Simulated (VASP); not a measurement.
Runs of VASP 6.6.1 on PbF2. The structure is that of space group Fm-3m (No. 225), or close to it. The cells are those of the table. 

```tsv
cell	gap on the mesh (eV)	pressure (GPa)
a = 4.086 Å, angles 60.0°, 3 atoms	4.39	(b)
a = 4.130 Å, angles 60.0°, 3 atoms	(a)	4.8
a = 4.352 Å, angles 60.0°, 3 atoms	4.36	-3.6
a = 4.040 Å, angles 60.0°, 3 atoms	4.36	11.9
```

Alike in all rows: task single point; level PBE+D3(BJ); potentials or basis VASP PAW PBE potentials, release 64 (Pb_d, F); no spin polarisation; k mesh 8 × 8 × 8; cutoff (eV) 600; smearing gaussian 0.02 eV.

Q: Estimate the missing entries.

A: (a) 4.40; (b) 8.0.

Caveats: spin-orbit coupling is left out, which moves the levels of the heavy elements; the cell stands under pressure (at least some runs); the cell stands under tension (at least some runs).

A k mesh can miss the band edges, and the runs leave out spin-orbit coupling on Pb.

Cost: 4 timed runs behind this (PBE+D3(BJ) single point; inputs of 3 atoms) needed 22 to 45 s of wall time each, on one MPI rank of Intel Xeon (Emerald Rapids) or Intel Xeon 8481C. Launch command: `mpirun -np 1 vasp_std > vasp.out`. The hosts were shared with other jobs, which can slow a run.
